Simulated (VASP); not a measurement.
# TaTiN (P4/nmm) in VASP: notebook, part 2 of 2

VASP 6.6.1.

**3. Single point, PBE, collinear spin, antiferromagnetic start**

File INCAR:

```
  PREC = Accurate
  ENCUT = 520
  EDIFF = 1E-6
  ISMEAR = 0
  SIGMA = 0.1
  LREAL = F
  LASPH = T
  NELM = 150
  ALGO = Normal
  ISIF = 2
  LWAVE = F
  LCHARG = F
  ISPIN = 2
  MAGMOM = 1 -1 0 0 0 0
  LORBIT = 11
  LMAXMIX = 4
  GGA = PE
  NBANDS = 41
```

File KPOINTS:

```
Automatic mesh
0
Gamma
  6 6 4
```

File POSCAR:

```
TaTiN
1.0
    3.5800716430      0.0000000000      0.0000000000
    0.0000000000      3.5800716430      0.0000000000
    0.0000000000      0.0000000000      6.1873217016
Ti Ta N
2 2 2
Direct
    0.5000000000      0.0000000000      0.3748608500
    0.0000000000      0.5000000000      0.6251390260
    0.5000000000      0.5000000000      0.0000001137
    0.0000000000      0.0000000000      0.0000001137
    0.0000000000      0.5000000000      0.2776517054
    0.5000000000      0.0000000000      0.7223481912
```

Potentials or basis: VASP PAW PBE potentials, release 64 (Ti_sv, Ta_pv, N).

On the command line:

```
cat potpaw_PBE.64/Ti_sv/POTCAR potpaw_PBE.64/Ta_pv/POTCAR potpaw_PBE.64/N/POTCAR > POTCAR
mpirun -np 1 vasp_std > vasp.out
```

OUTCAR:

```text
PREC = Accurate
   ENCUT = 520
   EDIFF = 1E-6
   ISMEAR = 0
   LREAL = F
   LASPH = T
   NELM = 150
   ISIF = 2
   ISPIN = 2
   LORBIT = 11
   GGA = PE

 ion  position               nearest neighbor table
   1  0.500  0.000  0.375-   6 2.15   4 2.93   3 2.93   3 2.93   4 2.93
   2  0.000  0.500  0.625-   5 2.15   4 2.93   3 2.93   4 2.93   3 2.93
   3  0.500  0.500  0.000-   5 2.48   5 2.48   6 2.48   6 2.48   4 2.53   4 2.53   4 2.53   4 2.53
                             1 2.93   1 2.93   2 2.93   2 2.93
   4  0.000  0.000  0.000-   5 2.48   5 2.48   6 2.48   6 2.48   3 2.53   3 2.53   3 2.53   3 2.53
                             1 2.93   1 2.93   2 2.93   2 2.93
   5  0.000  0.500  0.278-   2 2.15   3 2.48   4 2.48   4 2.48   3 2.48
   6  0.500  0.000  0.722-   1 2.15   3 2.48   4 2.48   3 2.48   4 2.48

  LATTYP: Found a simple tetragonal cell.
 ALAT       =     3.5800716430
 C/A-ratio  =     1.7282675652

  Lattice vectors:

 A1 = (   3.5800716430,   0.0000000000,   0.0000000000)
 A2 = (   0.0000000000,   3.5800716430,   0.0000000000)
[... 2290 lines left out ...]
  -------------------------------------------------------------------------------------
  Total        0.1046191      0.1046191      0.0014077      0.0000000      0.0000000      0.0000000
  in kB        2.1136607      2.1136607      0.0284403      0.0000000      0.0000000      0.0000000
  external PRESSURE =       1.4185872 kB  Pullay stress =       0.0000000 kB

 VOLUME and BASIS-vectors are now :
 -----------------------------------------------------------------------------
  energy-cutoff  :      520.00
  volume of cell :       79.30
      direct lattice vectors                 reciprocal lattice vectors
     3.580071643  0.000000000  0.000000000     0.279324019  0.000000000  0.000000000
     0.000000000  3.580071643  0.000000000     0.000000000  0.279324019  0.000000000
     0.000000000  0.000000000  6.187321702     0.000000000  0.000000000  0.161620819

 POSITION                                       TOTAL-FORCE (eV/Angst)
 -----------------------------------------------------------------------------------
      1.79004      0.00000      2.31938        -0.000000     -0.000000     -0.019821
      0.00000      1.79004      3.86794         0.000000     -0.000000      0.019821
      1.79004      1.79004      0.00000         0.000000      0.000000      0.000000
      0.00000      0.00000      0.00000        -0.000000     -0.000000      0.000000
      0.00000      1.79004      1.71792         0.000000      0.000000      0.003838
      1.79004      0.00000      4.46940        -0.000000     -0.000000     -0.003838
 -----------------------------------------------------------------------------------
    total drift:                                0.000000      0.000000      0.001110

  FREE ENERGIE OF THE ION-ELECTRON SYSTEM (eV)
  ---------------------------------------------------
  free  energy   TOTEN  =       -55.4164427880 eV

  energy  without entropy=      -55.4050147119  energy(sigma->0) =      -55.41072875

 total charge

# of ion       s       p       d       tot
------------------------------------------
    1        2.164   6.106   1.955  10.225
    2        2.164   6.106   1.955  10.225
    3        0.375   6.178   2.700   9.253
    4        0.375   6.178   2.700   9.253
    5        1.261   2.272   0.000   3.532
    6        1.261   2.272   0.000   3.532
--------------------------------------------------
tot          7.599  29.111   9.311  46.020

 magnetization (x)

# of ion       s       p       d       tot
------------------------------------------
    1        0.000   0.000  -0.000  -0.000
    2       -0.000  -0.000   0.000   0.000
    3        0.000   0.000   0.000   0.000
    4        0.000   0.000   0.000   0.000
    5        0.000  -0.000   0.000   0.000
    6       -0.000   0.000   0.000  -0.000
--------------------------------------------------
tot          0.000   0.000   0.000   0.000
```

Wall time 93 s (1 thread of Intel Xeon 6975P-C (Granite Rapids), shared host); peak memory 0.31 GiB.

What came out:

```yaml
Free_energy: -55.4164 eV
Pressure: 0.1 GPa
Largest_force: 0.020 eV/Å
Band_gap_on_the_k_mesh: zero (filled and empty bands overlap)
Net_moment: 0.00 μB per cell
Valence_electrons_inside_the_program's_atomic_spheres: Ti 10.22; Ta 9.25; N 3.53
```

Forces in eV/Å, atoms in the order of the input:
```
Ti   0.000  0.000 -0.020
Ti   0.000  0.000  0.020
Ta   0.000  0.000  0.000
Ta   0.000  0.000  0.000
N    0.000  0.000  0.004
N    0.000  0.000 -0.004
```

Caveat: spin-orbit coupling is left out, which moves the levels of the heavy elements.

**4. Single point, PBE, collinear spin, antiferromagnetic start**

This run uses another cell than the first one, of 15.05 Å³/atom, 1.139 times its volume.

File INCAR:

```
PREC = Accurate
ENCUT = 520
EDIFF = 1E-6
ISMEAR = 0
SIGMA = 0.1
LREAL = F
LASPH = T
NELM = 150
ALGO = Normal
ISIF = 2
LWAVE = F
LCHARG = F
ISPIN = 2
MAGMOM = 1 -1 0 0 0 0
LORBIT = 11
LMAXMIX = 4
GGA = PE
NBANDS = 41
```

KPOINTS is that of step 3.

File POSCAR:

```
TaTiN
1.0
    3.5849008800      0.0000000000      0.0000000000
    0.0000000000      3.5849008800      0.0000000000
    0.0000000000      0.0000000000      7.0275056100
Ti Ta N
2 2 2
Direct
    0.5000000000      0.0000000000      0.2218582600
    0.0000000000      0.5000000000      0.7781417400
    0.5000000000      0.5000000000      0.0000000000
    0.0000000000      0.0000000000      0.0000000000
    0.0000000000      0.5000000000      0.3488678000
    0.5000000000      0.0000000000      0.6511322000
```

On the command line:

```
cat potpaw_PBE.64/Ti_sv/POTCAR potpaw_PBE.64/Ta_pv/POTCAR potpaw_PBE.64/N/POTCAR > POTCAR
mpirun -np 1 vasp_std > vasp.out
```

It took 2 min on 1 thread of Intel Xeon 6975P-C (Granite Rapids), shared host; peak memory 0.33 GiB.

Results (log left out):

```
Free energy                                           : -42.8300 eV
Pressure                                              : 31.1 GPa
Largest force                                         : 12.529 eV/Å
Band gap on the k mesh                                : zero (filled and empty bands overlap)
Net moment                                            : 0.00 μB per cell
Valence electrons inside the program's atomic spheres : Ti 10.62; Ta 9.72; N 3.36
```

Forces on the atoms (eV/Å):
```
Ti    0.000   0.000  12.529
Ti    0.000   0.000 -12.529
Ta    0.000   0.000   0.000
Ta    0.000   0.000   0.000
N     0.000   0.000  -2.894
N     0.000   0.000   2.894
```

Stress tensor (GPa, compression positive):
```
30.88  0.00  0.00
 0.00 30.88  0.00
 0.00  0.00 31.56
```

Levels at points of the mesh, in eV from the Fermi level:
Spin up:
| k point | band 25 | band 26 | band 27 | band 28 | band 29 | band 30 | band 31 | band 32 |
| --- | --- | --- | --- | --- | --- | --- | --- | --- |
| (0.00, 0.00, 0.00) | -1.33 | -1.33 | -0.57 | -0.57 | 0.05 | 0.17 | 0.97 | 0.97 |
| (0.50, 0.00, 0.00) | -1.02 | -1.02 | -0.23 | -0.23 | 0.18 | 0.18 | 0.75 | 0.75 |
| (0.50, 0.50, 0.00) | -0.09 | -0.08 | 0.25 | 0.25 | 0.58 | 0.58 | 0.73 | 0.73 |
| (0.00, 0.00, 0.50) | -1.19 | -1.19 | -0.76 | -0.76 | 0.11 | 0.91 | 0.91 | 1.18 |
| (0.50, 0.00, 0.50) | -1.09 | -1.09 | -0.20 | -0.20 | 0.03 | 0.04 | 0.72 | 0.72 |
| (0.50, 0.50, 0.50) | -0.71 | -0.70 | 0.24 | 0.24 | 0.73 | 0.73 | 0.86 | 0.86 |
Spin down:
```csv
k point,band 24,band 25,band 26,band 27,band 28,band 29,band 30,band 31,band 32,band 33
"(0.00, 0.00, 0.00)",-1.52,-1.33,-1.33,-0.57,-0.57,0.05,0.17,0.97,0.97,1.28
"(0.50, 0.00, 0.00)",-2.19,-1.02,-1.02,-0.23,-0.23,0.18,0.18,0.75,0.75,1.06
"(0.50, 0.50, 0.00)",-1.93,-0.09,-0.08,0.25,0.25,0.58,0.58,0.73,0.73,0.85
"(0.00, 0.00, 0.50)",-2.10,-1.19,-1.19,-0.76,-0.76,0.11,0.91,0.91,1.18,1.27
"(0.50, 0.00, 0.50)",-1.70,-1.09,-1.09,-0.20,-0.20,0.03,0.04,0.72,0.72,0.92
"(0.50, 0.50, 0.50)",-2.29,-0.71,-0.70,0.24,0.24,0.73,0.73,0.86,0.86,1.36
```

Caveat: spin-orbit coupling is left out, which moves the levels of the heavy elements; forces of over 1 eV/Å act on the atoms, so gaps and moduli don't describe the material at rest.

**5. Summary**

```csv
spin,cell,k mesh,gap on the mesh (eV),pressure (GPa),moment (μB),largest force (eV/Å)
off,"a = 3.585, b = 3.585, c = 6.170 Å, 6 atoms",10 × 10 × 6,none,0.3,-,0.01
"collinear, antiferromagnetic start","a = 3.580, b = 3.580, c = 6.187 Å, 6 atoms",6 × 6 × 4,none,0.1,0.00,0.02
"collinear, antiferromagnetic start","a = 3.585, b = 3.585, c = 7.028 Å, 6 atoms",6 × 6 × 4,none,31.1,0.00,12.53
```

Alike in all rows: task single point; level PBE; potentials or basis VASP PAW PBE potentials, release 64 (Ti_sv, Ta_pv, N); cutoff (eV) 520; smearing gaussian 0.1 eV.

Caveats: spin-orbit coupling is left out, which moves the levels of the heavy elements; forces of over 1 eV/Å act on the atoms, so gaps and moduli don't describe the material at rest (some runs).

Total energies depend on the potentials used, so only differences within one code and one set of settings carry meaning.
